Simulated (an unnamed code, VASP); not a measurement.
# Mg in VASP and in the unnamed code

File INCAR:

```
PREC = Accurate ; ENCUT = 600
EDIFF = 1E-6 ; ISMEAR = -1
SIGMA = 0.08 ; LREAL = False
LASPH = True ; NELM = 120
ALGO = Normal ; ISIF = 2
LWAVE = False ; LCHARG = True
GGA = CA ; LELF = True
LVHAR = True ; NBANDS = 7
GGA_COMPAT = False
```

Contents of KPOINTS:

```
regular mesh
0
Gamma
  15 15 15
```

Contents of POSCAR:

```
Mg
1.0
   -1.5423045853      1.5423045853      1.5423045853
    1.5423045853     -1.5423045853      1.5423045853
    1.5423045853      1.5423045853     -1.5423045853
Mg
1
Direct
    0.0000000000      0.0000000000      0.0000000000
```

Input for the unnamed code:

```yaml
crystal:
  lattice:
    - [-1.5423045853, 1.5423045853, 1.5423045853]
    - [1.5423045853, -1.5423045853, 1.5423045853]
    - [1.5423045853, 1.5423045853, -1.5423045853]
  atoms:
    - { symbol: Mg, position: [0.0, 0.0, 0.0] }
kpoints:
  mp_grid: { grid: [15, 15, 15] }
scf:
  occupations: { method: fermi_dirac, width: 0.08 }
hamiltonian:
  xc: lda
  pseudopotentials: { kind: all_electron, datasets: crystal }
output:
  forces: true
  stress: true
  eigenvalues: true
```

Change from the starting cell: volume scaled by 0.68, crystal datasets.

Alike in both runs: task single point; functional LDA; k mesh 15 × 15 × 15; occupations fermi-dirac, width 0.08 eV; no spin polarisation.

```csv
,VASP,unnamed code
version,VASP 6.6.1,unnamed code
potentials or method,"VASP PAW LDA potentials, release 64 (Mg), cutoff 600 eV","all-electron PAW with datasets made for the crystal, scalar-relativistic"
```

```tsv
	VASP	unnamed code	unnamed code less VASP
pressure (GPa)	32.1	32.2	+0.11
```

LDA's correlation is that of Perdew and Zunger in VASP and of Perdew and Wang (1992) in the unnamed code. Both programs put the cell under a high pressure, so it lies far from rest at this level. The unnamed code ran all-electron here, and VASP with PAW potentials.

How long it took:

- unnamed code: 2 s of wall time on 1 thread of an Arm Neoverse V1, started by `dft run input.yaml --threads 1 --pin off --max-ram 2048MiB --backend cpu --events-out ev --progress --plain --runs-dir out`.

Each run was timed once on a shared host, so it is rough. A time includes anything else that the run computed. The unnamed code was a development build. These times show the scale of the cost.
